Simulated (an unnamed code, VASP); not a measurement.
## Two plane-wave programs on MgZn4O

INCAR

```
SYSTEM = MgZn4O
PREC = Accurate
ENCUT = 840
EDIFF = 1E-7
ISMEAR = 0
SIGMA = 0.2
LREAL = .FALSE.
LASPH = .TRUE.
NELM = 120
ALGO = Normal
ISIF = 3
LWAVE = .FALSE.
LCHARG = .FALSE.
GGA = PE
IBRION = 2
NSW = 36
EDIFFG = -0.08
GGA_COMPAT = .FALSE.
NELMIN = 4
```

The input KPOINTS:

```
Automatic mesh
0
G
  4 4 3
  0 0 0
```

POSCAR

```
MgZn4O
1.0
    4.1408472200      0.0000000000      0.0000000000
    0.0000000000      4.1408472200      0.0000000000
    0.0000000000      0.0000000000      5.1790157500
Mg Zn O
1 4 1
Direct
    0.0000000000      0.0000000000      0.6202066500
    0.7323099200      0.7323099200      0.0390274000
    0.2676900800      0.2676900800      0.0390274000
    0.2676900800      0.7323099200      0.0390274000
    0.7323099200      0.2676900800      0.0390274000
    0.5000000000      0.5000000000      0.3308878300
```

Input for the unnamed code:

```yaml
crystal:
  lattice:
    - [4.14084722, 0.0, 0.0]
    - [0.0, 4.14084722, 0.0]
    - [0.0, 0.0, 5.17901575]
  atoms:
    - { symbol: Mg, position: [0.0, 0.0, 0.62020665] }
    - { symbol: Zn, position: [0.73230992, 0.73230992, 0.0390274] }
    - { symbol: Zn, position: [0.26769008, 0.26769008, 0.0390274] }
    - { symbol: Zn, position: [0.26769008, 0.73230992, 0.0390274] }
    - { symbol: Zn, position: [0.73230992, 0.26769008, 0.0390274] }
    - { symbol: O, position: [0.5, 0.5, 0.33088783] }
basis:
  ecutwfc: 420
kpoints:
  mp_grid: { grid: [4, 4, 3] }
hamiltonian:
  xc: pbe
scf:
  occupations: { method: gaussian, width: 0.2 }
  lower_state_search: "off"
output:
  forces: true
  stress: true
  eigenvalues: true
relax:
  adjacent_minimum: "off"
  f_tol: 0.08
  max_steps: 16
  cell: { stress_tol: 0.8 }
```

Alike in both runs: task relaxation of cell and atoms; functional PBE; k mesh 4 × 4 × 3; occupations gaussian, width 0.2 eV; no spin polarisation.

|  | VASP | unnamed code |
| --- | --- | --- |
| version | VASP 6.6.1 | unnamed code |
| potentials or method | VASP PAW PBE potentials, release 64 (Mg_sv, Zn, O) | scalar-relativistic, plane waves, PAW |
| plane-wave cutoff (eV) | 840 | 420 |
| valence electrons in the cell | 64 | 64 |

```tsv
	VASP	unnamed code	unnamed code less VASP
gap on the k mesh at the Fermi level, each at its own relaxed structure (eV)	none	none	-
relaxed volume (Å³/atom)	20.79	20.92	+0.122
relaxed length of the cell vector where the two differ most in proportion (Å)	4.170	4.180	+0.0099
```

A gap of «none» marks a metal or a gap that the smearing closes.

The k mesh is coarse, so the values compare programs but aren't converged. Noted on VASP's run: the volume moved by over 15 %.

How long it took:

- unnamed code: 175 s of wall time on 1 thread of an Intel Xeon at 2.5 GHz (Skylake/Cascade Lake), started by `dft run input.yaml --threads 1 --pin off --max-ram 2560MiB --backend cpu --events-out ev --progress --plain --runs-dir out`.

Each time is that of a single run on a host shared with other jobs, which can slow it. The unnamed code's time covers its whole relaxation, of 14 steps. The unnamed code was a development build.
